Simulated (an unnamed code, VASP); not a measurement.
One calculation of CaLa, two programs

```
CELL_PARAMETERS angstrom
3.77696 0.00000 0.00000
-1.88848 3.27094 0.00000
0.00000 0.00000 6.29996
ATOMIC_POSITIONS crystal
Ca 0.00000 0.00000 0.50000
La 0.66667 0.33333 0.00000
```

Alike in both runs: task single point; functional LDA; k mesh 8 × 8 × 5; no spin polarisation.

```csv
,VASP,unnamed code
version,VASP 6.6.1,unnamed code
potentials or method,"VASP PAW LDA potentials, release 64 (Ca_sv, La), cutoff 500 eV","plane waves, PAW"
occupations,"fermi-dirac, width 0.1 eV",fermi-dirac
valence electrons in the cell,21,21
```

```csv
,VASP,unnamed code,unnamed code less VASP
gap on the k mesh at the Fermi level (eV),none,none,-
pressure (GPa),-2.4,-2.4,+0.01
"traceless stress, the component that is largest in VASP (GPa)",0.37,0.36,-0.005
```

LDA's correlation is that of Perdew and Zunger in VASP and of Perdew and Wang (1992) in the unnamed code. A gap of «none» marks a metal or a gap that the smearing closes.

Neither program's run includes spin-orbit coupling.
